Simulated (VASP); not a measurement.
# K2Au (P-3m1) in VASP: single point with PBE

Aim: the single point of K2Au with PBE.

Program: VASP 6.6.1. These are calculated values, not measurements. Logs are shortened: lines on timing, memory, paths and dates and some standing lists are left out, and cuts for length are marked.

## 1. The cell of the first run

Symmetry: P-3m1, No. 164, trigonal system. The conventional cell has a = 4.798 Å, b = 4.798 Å, c = 7.930 Å, α = 90.00°, β = 90.00°, γ = 120.00°. K (site symmetry 3m) has 3 Au at 3.34 Å within 4.4 Å. Within 4.4 Å of Au (site symmetry -3m) lie 6 K at 3.34 Å.

## 2. Single point, PBE

Input file INCAR:

```
PREC     = Accurate       # precision mode
ENCUT    = 500            # plane-wave cutoff, eV
EDIFF    = 1E-6           # SCF threshold, eV
ISMEAR   = -1             # smearing method
SIGMA    = 0.15           # smearing width, eV
LREAL    = False          # projectors in reciprocal space
LASPH    = True           # aspherical terms in the spheres
NELM     = 120            # most SCF steps
ALGO     = Normal         # electronic algorithm
ISIF     = 2              # what is computed and relaxed
LWAVE    = False          # write WAVECAR
LCHARG   = False          # write CHGCAR
GGA      = PE             # functional
NBANDS   = 22             # bands
GGA_COMPAT= False
```

Input file KPOINTS:

```
Automatic mesh
0
Gamma
  12 12 6
```

Input file POSCAR:

```
K2Au
1.0
    4.7983901031      0.0000000293      0.0000000000
   -2.3991950769      4.1555277119      0.0000000000
    0.0000000000      0.0000000000      7.9301991137
K Au
2 1
Direct
    0.3333333333      0.6666666667      0.2362260452
    0.6666666667      0.3333333333      0.7637739548
    0.0000000000      0.0000000000      0.0000000000
```

Potentials or basis: VASP PAW PBE potentials, release 64 (K_sv, Au).

Launch:

```sh
cat potpaw_PBE.64/K_sv/POTCAR potpaw_PBE.64/Au/POTCAR > POTCAR
mpirun -np 1 vasp_std > vasp.out
```

OUTCAR:

```text
PREC = Accurate
   ENCUT = 500
   EDIFF = 1E-6
   ISMEAR = -1
   LREAL = False
   LASPH = True
   NELM = 120
   ISIF = 2
   GGA = PE

 ion  position               nearest neighbor table
   1  0.333  0.667  0.236-   3 3.34   3 3.34   3 3.34
   2  0.667  0.333  0.764-   3 3.34   3 3.34   3 3.34
   3  0.000  0.000  0.000-   1 3.34   2 3.34   1 3.34   2 3.34   2 3.34   1 3.34

  LATTYP: Found a hexagonal cell.
 ALAT       =     4.7983901031
 C/A-ratio  =     1.6526791160

  Lattice vectors:

 A1 = (   4.7983901031,   0.0000000293,   0.0000000000)
 A2 = (  -2.3991950769,   4.1555277119,   0.0000000000)
 A3 = (   0.0000000000,   0.0000000000,   7.9301991137)

Analysis of symmetry for initial positions (statically):
=====================================================================
 Subroutine PRICEL returns:
 Original cell was already a primitive cell.

 Routine SETGRP: Setting up the symmetry group for a
 hexagonal supercell.

 Subroutine GETGRP returns: Found 12 space group operations
 (whereof 12 operations were pure point group operations)
 out of a pool of 24 trial point group operations.

The static configuration has the point symmetry D_3d.

Analysis of symmetry for dynamics (positions and initial velocities):
=====================================================================
 Subroutine PRICEL returns:
 Original cell was already a primitive cell.

 Routine SETGRP: Setting up the symmetry group for a
 hexagonal supercell.

 Subroutine GETGRP returns: Found 12 space group operations
 (whereof 12 operations were pure point group operations)
 out of a pool of 24 trial point group operations.

The dynamic configuration has the point symmetry D_3d.

 Subroutine INISYM returns: Found 12 space group operations
 (whereof 12 operations are pure point group operations),
 and found     1 'primitive' translations

----------------------------------------------------------------------------------------

                                     Primitive cell

  volume of cell :     158.1269

  direct lattice vectors                    reciprocal lattice vectors
     4.798390103  0.000000029  0.000000000     0.208403230  0.120321663  0.000000000
    -2.399195077  4.155527712  0.000000000    -0.000000001  0.240643323  0.000000000
     0.000000000  0.000000000  7.930199114     0.000000000  0.000000000  0.126100239

[... 81 lines left out ...]
   LSORBIT =      F    spin-orbit coupling
   LASPH  =      T    aspherical Exc in radial PAW
   ENCUT  =  500.0 eV  36.75 Ry    6.06 a.u.   8.75  8.75 14.46*2*pi/ulx,y,z
   NELM   =    120;   NELMIN=  2; NELMDL= -5     # of ELM steps
   EDIFF  = 0.1E-05   stopping-criterion for ELM
   LREAL  =      F    real-space projection
   EDIFFG = 0.1E-04   stopping-criterion for IOM
   NSW    =      0    number of steps for IOM
   IBRION =     -1    ionic relax: 0-MD 1-quasi-New 2-CG
   NFREE  =      0    steps in history (QN), initial steepest desc. (CG)
   ISIF   =      2    stress and relaxation
   ISYM   =      2    0-nonsym 1-usesym 2-fastsym
   POTIM  = 0.5000    time-step for ionic-motion
   TEBEG  =    0.0;   TEEND  =   0.0 temperature during run
   PSTRESS=    0.0 pullay stress
   NELECT =      29.0000    total number of electrons
   NUPDOWN=      -1.0000    fix difference up-down
   EMIN   =  10.00;   EMAX   =-10.00  energy-range for DOS
   EFERMI =   0.00;   METHOD = LEGACY
   ISMEAR =    -1;   SIGMA  =   0.15  broadening in eV -4-tet -1-fermi 0-gaus
   EFERMI_NEDOS =   21; number of points for ismear=-14 and -15
   IALGO  =     38    algorithm
   IMIX   =      4    mixing-type and parameters
     AMIX     =   0.40;   BMIX     =  1.00
     AMIX_MAG =   1.60;   BMIX_MAG =  1.00
  volume/ion in A,a.u.               =      52.71       355.70
  Fermi-wavevector in a.u.,A,eV,Ry     =   0.930120  1.757672 11.770711  0.865123
  Thomas-Fermi vector in A             =   2.056475
   LORBIT       =      0    0 simple, 1 ext, 2 COOP (PROOUT), +10 PAW based schemes
   GGA     = PE    functional components
   LHFCALC =     F    Hartree Fock is set to
   AEXX    =    0.0000 exact exchange contribution
   IVDW    =     0    specifies the selected vdW correction
   LEPSILON=     F    determine dielectric tensor
   LRPA    =     F    only Hartree local field effects (RPA)
 non-spin polarized calculation
  energy-cutoff  :      500.00
  volume of cell :      158.13
 maximum number of plane-waves:      4052
 NGX is ok and might be reduce to    36

 number of electron      29.0000003 magnetization

 Free energy of the ion-electron system (eV)
  ---------------------------------------------------
  ext. energy  EPLUGINS =         0.00000000
  ---------------------------------------------------
  free energy    TOTEN  =        -5.90833919 eV

  energy without entropy =       -5.77435894  energy(sigma->0) =       -5.84134907

 E-fermi :   0.7164     XC(G=0):  -6.4165

 val. band max:        0.7110996782   @ k =  -0.0833   0.3333   0.1667
 cond. band min:       0.7253336656   @ k =   0.3333   0.0833   0.3333
 fundamental gap:      0.0142339874
 Fermi energy:         0.7163658845

 k-point     1 :       0.0000    0.0000    0.0000
  band No.  band energies     occupation
      1     -30.9357      2.00000
      2     -30.9325      2.00000
      3     -14.4736      2.00000
      4     -14.4163      2.00000
      5     -14.4163      2.00000
      6     -14.4092      2.00000
[... 589 lines left out ...]
     21       5.5399      0.00000
     22       5.7332      0.00000

 [... further k-points ...]

------------------------ aborting loop because EDIFF is reached ----------------------------------------

  FORCE on cell =-STRESS in cart. coord.  units (eV):
  Direction    XX          YY          ZZ          XY          YZ          ZX
  --------------------------------------------------------------------------------------
  -------------------------------------------------------------------------------------
  Total       -0.0082154     -0.0082154     -0.0085620     -0.0000000      0.0000000      0.0000000
  in kB       -0.0832401     -0.0832401     -0.0867517     -0.0000000      0.0000000      0.0000000
  external PRESSURE =      -0.0844106 kB  Pullay stress =       0.0000000 kB

 VOLUME and BASIS-vectors are now :
 -----------------------------------------------------------------------------
  energy-cutoff  :      500.00
  volume of cell :      158.13
      direct lattice vectors                 reciprocal lattice vectors
     4.798390103  0.000000029  0.000000000     0.208403230  0.120321663  0.000000000
    -2.399195077  4.155527712  0.000000000    -0.000000001  0.240643323  0.000000000
     0.000000000  0.000000000  7.930199114     0.000000000  0.000000000  0.126100239

 POSITION                                       TOTAL-FORCE (eV/Angst)
 -----------------------------------------------------------------------------------
     -0.00000      2.77035      1.87332        -0.000000      0.000000      0.003615
      2.39920      1.38518      6.05688         0.000000     -0.000000     -0.003615
      0.00000      0.00000      0.00000        -0.000000     -0.000000     -0.000000
 -----------------------------------------------------------------------------------
    total drift:                                0.000000      0.000000     -0.000000

  FREE ENERGIE OF THE ION-ELECTRON SYSTEM (eV)
  ---------------------------------------------------
  free  energy   TOTEN  =        -5.9083391936 eV

  energy  without entropy=       -5.7743589435  energy(sigma->0) =       -5.84134907
```

Wall time 5 min (1 thread of Intel Xeon 8481C, shared host); peak memory 0.47 GiB.

Results:

```yaml
Free_energy: -5.9083 eV
Pressure: 0.0 GPa
Largest_force: 0.004 eV/Å
Band_gap_on_the_k_mesh: zero (an odd number of electrons rules out a gap without spin polarisation)
```

Forces in eV/Å, atoms in the order of the input:
```
K    0.000  0.000  0.004
K    0.000  0.000 -0.004
Au   0.000  0.000  0.000
```

Caveat: spin-orbit coupling is left out, which moves the levels of the heavy elements.
